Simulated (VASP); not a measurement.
# Ba (Fm-3m) in VASP: settings compared, part 2 of 2

VASP 6.6.1. The steps go on from the part before.

## 4. Single point, PBEsol

This run uses another cell than the first one, of 59.62 Å³/atom.

Contents of INCAR:

```
PREC = Accurate
ENCUT = 520
EDIFF = 1E-7
ISMEAR = -1
SIGMA = 0.05
LREAL = False
LASPH = True
NELM = 80
ALGO = Normal
ISIF = 2
LWAVE = False
LCHARG = False
GGA = PS
NBANDS = 11
```

Contents of KPOINTS:

```
regular mesh
0
Gamma
  7 7 7
```

Contents of POSCAR:

```
Ba
1.0
    0.0000000000      3.1006115712      3.1006115712
    3.1006115712      0.0000000000      3.1006115712
    3.1006115712      3.1006115712      0.0000000000
Ba
1
Direct
    0.0000000000      0.0000000000      0.0000000000
```

Potentials or basis: VASP PAW PBE potentials, release 64 (Ba_sv).

On the command line:

```sh
cat potpaw_PBE.64/Ba_sv/POTCAR > POTCAR
mpirun -np 1 vasp_std > vasp.out
```

OUTCAR:

```text
PREC = Accurate
   ENCUT = 520
   EDIFF = 1E-7
   ISMEAR = -1
   LREAL = False
   LASPH = True
   NELM = 80
   ISIF = 2
   GGA = PS

 ion  position               nearest neighbor table
   1  0.000  0.000  0.000-

  LATTYP: Found a face centered cubic cell.
 ALAT       =     6.2012231424

  Lattice vectors:

 A1 = (   0.0000000000,   3.1006115712,   3.1006115712)
 A2 = (   3.1006115712,   0.0000000000,   3.1006115712)
 A3 = (   3.1006115712,   3.1006115712,   0.0000000000)

Analysis of symmetry for initial positions (statically):
=====================================================================
 Subroutine PRICEL returns:
 Original cell was already a primitive cell.

 Routine SETGRP: Setting up the symmetry group for a
 face centered cubic supercell.

 Subroutine GETGRP returns: Found 48 space group operations
 (whereof 48 operations were pure point group operations)
 out of a pool of 48 trial point group operations.

The static configuration has the point symmetry O_h .

Analysis of symmetry for dynamics (positions and initial velocities):
=====================================================================
 Subroutine PRICEL returns:
 Original cell was already a primitive cell.

 Routine SETGRP: Setting up the symmetry group for a
 face centered cubic supercell.

 Subroutine GETGRP returns: Found 48 space group operations
 (whereof 48 operations were pure point group operations)
 out of a pool of 48 trial point group operations.

The dynamic configuration has the point symmetry O_h .

 Subroutine INISYM returns: Found 48 space group operations
 (whereof 48 operations are pure point group operations),
 and found     1 'primitive' translations

----------------------------------------------------------------------------------------

                                     Primitive cell

  volume of cell :      59.6173
[... 105 lines left out ...]
  Thomas-Fermi vector in A             =   2.026108
   LORBIT       =      0    0 simple, 1 ext, 2 COOP (PROOUT), +10 PAW based schemes
   GGA     = PS    functional components
   LHFCALC =     F    Hartree Fock is set to
   AEXX    =    0.0000 exact exchange contribution
   IVDW    =     0    specifies the selected vdW correction
   LEPSILON=     F    determine dielectric tensor
   LRPA    =     F    only Hartree local field effects (RPA)
 non-spin polarized calculation
  energy-cutoff  :      520.00
  volume of cell :       59.62
 maximum number of plane-waves:      1639
 NGX is ok and might be reduce to    36

 number of electron      10.0000000 magnetization

 Free energy of the ion-electron system (eV)
  ---------------------------------------------------
  ext. energy  EPLUGINS =         0.00000000
  ---------------------------------------------------
  free energy    TOTEN  =        -2.13448741 eV

  energy without entropy =       -2.12072982  energy(sigma->0) =       -2.12760861

 E-fermi :   1.7090     XC(G=0):  -7.6877

 val. band max:        1.6894931165   @ k =  -0.2857   0.4286   0.1429
 cond. band min:       1.9091447003   @ k =  -0.4286   0.4286   0.1429
 fundamental gap:      0.2196515838
 Fermi energy:         1.7090221208

 k-point     1 :       0.0000    0.0000    0.0000
  band No.  band energies     occupation
      1     -27.0263      2.00000
      2     -11.9281      2.00000
      3     -11.9281      2.00000
      4     -11.9281      2.00000
      5      -1.0795      2.00000
      6       3.5720      0.00000
      7       3.5720      0.00000
      8       3.5720      0.00000
      9       5.2530      0.00000
     10       5.2530      0.00000
     11       7.8786      0.00000
[... 253 lines left out ...]
 k-point    20 :      -0.2857    0.4286    0.1429
  band No.  band energies     occupation
      1     -26.9589      2.00000
      2     -12.3139      2.00000
      3     -12.2809      2.00000
      4     -12.1064      2.00000
      5       1.6895      1.19284
      6       2.1541      0.00027
      7       2.7637      0.00000
      8       4.3315      0.00000
      9       6.4454      0.00000
     10       6.8931      0.00000
     11       8.3832      0.00000

------------------------ aborting loop because EDIFF is reached ----------------------------------------

  FORCE on cell =-STRESS in cart. coord.  units (eV):
  Direction    XX          YY          ZZ          XY          YZ          ZX
  --------------------------------------------------------------------------------------
  -------------------------------------------------------------------------------------
  Total        0.0219732      0.0219732      0.0219732      0.0000000     -0.0000000     -0.0000000
  in kB        0.5905164      0.5905164      0.5905164      0.0000000     -0.0000000     -0.0000000
  external PRESSURE =       0.5905164 kB  Pullay stress =       0.0000000 kB

 VOLUME and BASIS-vectors are now :
 -----------------------------------------------------------------------------
  energy-cutoff  :      520.00
  volume of cell :       59.62
      direct lattice vectors                 reciprocal lattice vectors
     0.000000000  3.100611571  3.100611571    -0.161258509  0.161258509  0.161258509
     3.100611571  0.000000000  3.100611571     0.161258509 -0.161258509  0.161258509
     3.100611571  3.100611571  0.000000000     0.161258509  0.161258509 -0.161258509

 POSITION                                       TOTAL-FORCE (eV/Angst)
 -----------------------------------------------------------------------------------
      0.00000      0.00000      0.00000         0.000000      0.000000     -0.000000
 -----------------------------------------------------------------------------------
    total drift:                               -0.000000      0.000000      0.000000

  FREE ENERGIE OF THE ION-ELECTRON SYSTEM (eV)
  ---------------------------------------------------
  free  energy   TOTEN  =        -2.1344874110 eV

  energy  without entropy=       -2.1207298167  energy(sigma->0) =       -2.12760861
```

OSZICAR:

```text
N       E                     dE             d eps       ncg     rms          rms(c)
DAV:   1     0.534685144086E+02    0.53469E+02   -0.41082E+03   440   0.745E+02
DAV:   2     0.517160868547E+00   -0.52951E+02   -0.51614E+02   517   0.138E+02
DAV:   3    -0.205570386649E+01   -0.25729E+01   -0.25474E+01   551   0.314E+01
DAV:   4    -0.213702458465E+01   -0.81321E-01   -0.81103E-01   573   0.538E+00
DAV:   5    -0.213892428006E+01   -0.18997E-02   -0.18993E-02   578   0.681E-01    0.167E+00
DAV:   6    -0.213620895869E+01    0.27153E-02   -0.35626E-03   555   0.531E-01    0.980E-01
DAV:   7    -0.213444905549E+01    0.17599E-02   -0.51633E-03   589   0.682E-01    0.430E-02
DAV:   8    -0.213448511196E+01   -0.36056E-04   -0.11252E-04   670   0.690E-02    0.138E-02
DAV:   9    -0.213448739640E+01   -0.22844E-05   -0.32185E-06   528   0.140E-02    0.227E-03
DAV:  10    -0.213448741098E+01   -0.14582E-07   -0.35085E-07   512   0.376E-03
   1 F= -.21344874E+01 E0= -.21276086E+01  d E =-.137576E-01
```

Wall time 7.7 s (1 thread of Intel Xeon 6975P-C (Granite Rapids), shared host); peak memory 0.19 GiB.

Results:

| Item | Value |
| --- | --- |
| Free energy | -2.1345 eV |
| Pressure | 0.1 GPa |
| Band gap on the k mesh | zero (bands 5 and 6 overlap by 0.11 eV) |

Caveat: the PAW data sets were made with another functional, which shifts forces and pressure a little; spin-orbit coupling is left out, which moves the levels of the heavy elements.

## 5. Single point, PBE

This run uses another cell than the first one, of 64.76 Å³/atom.

Contents of INCAR:

```
  PREC = Accurate
  ENCUT = 520
  EDIFF = 1E-7
  ISMEAR = -1
  SIGMA = 0.05
  LREAL = False
  LASPH = True
  NELM = 80
  ALGO = Normal
  ISIF = 2
  LWAVE = False
  LCHARG = True
  GGA = PE
  LELF = True
  LVHAR = True
  NBANDS = 11
```

KPOINTS is that of step 4.

Contents of POSCAR:

```
Ba
1.0
    0.0000000000      3.1873067752      3.1873067752
    3.1873067752      0.0000000000      3.1873067752
    3.1873067752      3.1873067752      0.0000000000
Ba
1
Direct
    0.0000000000      0.0000000000      0.0000000000
```

Potentials or basis: VASP PAW PBE potentials, release 64 (Ba_sv).

On the command line:

```sh
cat potpaw_PBE.64/Ba_sv/POTCAR > POTCAR
mpirun -np 1 vasp_std > vasp.out
```

OUTCAR:

```text
PREC = Accurate
   ENCUT = 520
   EDIFF = 1E-7
   ISMEAR = -1
   LREAL = False
   LASPH = True
   NELM = 80
   ISIF = 2
   GGA = PE

 ion  position               nearest neighbor table
   1  0.000  0.000  0.000-

  LATTYP: Found a face centered cubic cell.
 ALAT       =     6.3746135504

  Lattice vectors:

 A1 = (   0.0000000000,   3.1873067752,   3.1873067752)
 A2 = (   3.1873067752,   0.0000000000,   3.1873067752)
[... 452 lines left out ...]
      9       5.9180      0.00000
     10       6.3066      0.00000
     11       7.6561      0.00000

------------------------ aborting loop because EDIFF is reached ----------------------------------------

  FORCE on cell =-STRESS in cart. coord.  units (eV):
  Direction    XX          YY          ZZ          XY          YZ          ZX
  --------------------------------------------------------------------------------------
  -------------------------------------------------------------------------------------
  Total        0.0201701      0.0201701      0.0201701     -0.0000000      0.0000000     -0.0000000
  in kB        0.4990193      0.4990193      0.4990193     -0.0000000      0.0000000     -0.0000000
  external PRESSURE =       0.4990193 kB  Pullay stress =       0.0000000 kB

 VOLUME and BASIS-vectors are now :
 -----------------------------------------------------------------------------
  energy-cutoff  :      520.00
  volume of cell :       64.76
      direct lattice vectors                 reciprocal lattice vectors
     0.000000000  3.187306775  3.187306775    -0.156872255  0.156872255  0.156872255
     3.187306775  0.000000000  3.187306775     0.156872255 -0.156872255  0.156872255
     3.187306775  3.187306775  0.000000000     0.156872255  0.156872255 -0.156872255

 POSITION                                       TOTAL-FORCE (eV/Angst)
 -----------------------------------------------------------------------------------
      0.00000      0.00000      0.00000         0.000000      0.000000      0.000000
 -----------------------------------------------------------------------------------
    total drift:                               -0.000000      0.000000      0.000000

  FREE ENERGIE OF THE ION-ELECTRON SYSTEM (eV)
  ---------------------------------------------------
  free  energy   TOTEN  =        -1.8978907906 eV

  energy  without entropy=       -1.8859644470  energy(sigma->0) =       -1.89192762
```

OSZICAR:

```text
N       E                     dE             d eps       ncg     rms          rms(c)
DAV:   1     0.560839588411E+02    0.56084E+02   -0.41533E+03   440   0.748E+02
DAV:   2     0.830339519713E+00   -0.55254E+02   -0.53400E+02   533   0.136E+02
DAV:   3    -0.183132793567E+01   -0.26617E+01   -0.26520E+01   554   0.312E+01
DAV:   4    -0.189796887375E+01   -0.66641E-01   -0.66531E-01   554   0.496E+00
DAV:   5    -0.190006931449E+01   -0.21004E-02   -0.21004E-02   570   0.714E-01    0.154E+00
DAV:   6    -0.189856266528E+01    0.15066E-02   -0.34688E-03   544   0.532E-01    0.913E-01
DAV:   7    -0.189781714281E+01    0.74552E-03   -0.48944E-03   470   0.799E-01    0.418E-02
DAV:   8    -0.189788708286E+01   -0.69940E-04   -0.22205E-04   699   0.110E-01    0.348E-02
DAV:   9    -0.189789049930E+01   -0.34164E-05   -0.50065E-06   524   0.213E-02    0.474E-03
DAV:  10    -0.189789071499E+01   -0.21570E-06   -0.32480E-06   529   0.116E-02    0.118E-03
DAV:  11    -0.189789079064E+01   -0.75645E-07   -0.40880E-07   604   0.467E-03
   1 F= -.18978908E+01 E0= -.18919276E+01  d E =-.119263E-01
```

It took 8.7 s on 1 thread of Intel Xeon 6975P-C (Granite Rapids), shared host; peak memory 0.19 GiB.

What came out:

| Item | Value |
| --- | --- |
| Free energy | -1.8979 eV |
| Pressure | 0.0 GPa |
| Band gap on the k mesh | zero (bands 5 and 6 overlap by 0.05 eV) |

Caveat: spin-orbit coupling is left out, which moves the levels of the heavy elements.

## 6. Summary

| level | potentials or basis | cell | k mesh | gap on the mesh (eV) | pressure (GPa) |
| --- | --- | --- | --- | --- | --- |
| LDA | VASP PAW LDA potentials, release 64 (Ba_sv) | a = 4.247 Å, angles 60.0°, 1 atom | 5 × 5 × 5 | none | 0.1 |
| LDA | VASP PAW LDA potentials, release 64 (Ba_sv) | a = 4.246 Å, angles 60.0°, 1 atom | 7 × 7 × 7 | none | 0.1 |
| PBEsol | VASP PAW PBE potentials, release 64 (Ba_sv) | a = 4.385 Å, angles 60.0°, 1 atom | 7 × 7 × 7 | none | 0.1 |
| PBE | VASP PAW PBE potentials, release 64 (Ba_sv) | a = 4.508 Å, angles 60.0°, 1 atom | 7 × 7 × 7 | none | 0.0 |

Alike in all rows: task single point; no spin polarisation; cutoff (eV) 520; smearing fermi-dirac 0.05 eV.

Caveats: some runs use coarse meshes; spin-orbit coupling is left out, which moves the levels of the heavy elements; the PAW data sets were made with another functional, which shifts forces and pressure a little (at least some runs).

Absolute energies hang on the potentials; compare differences alone.

The gap in the log of VASP goes by the Fermi energy; the results here count the filled bands.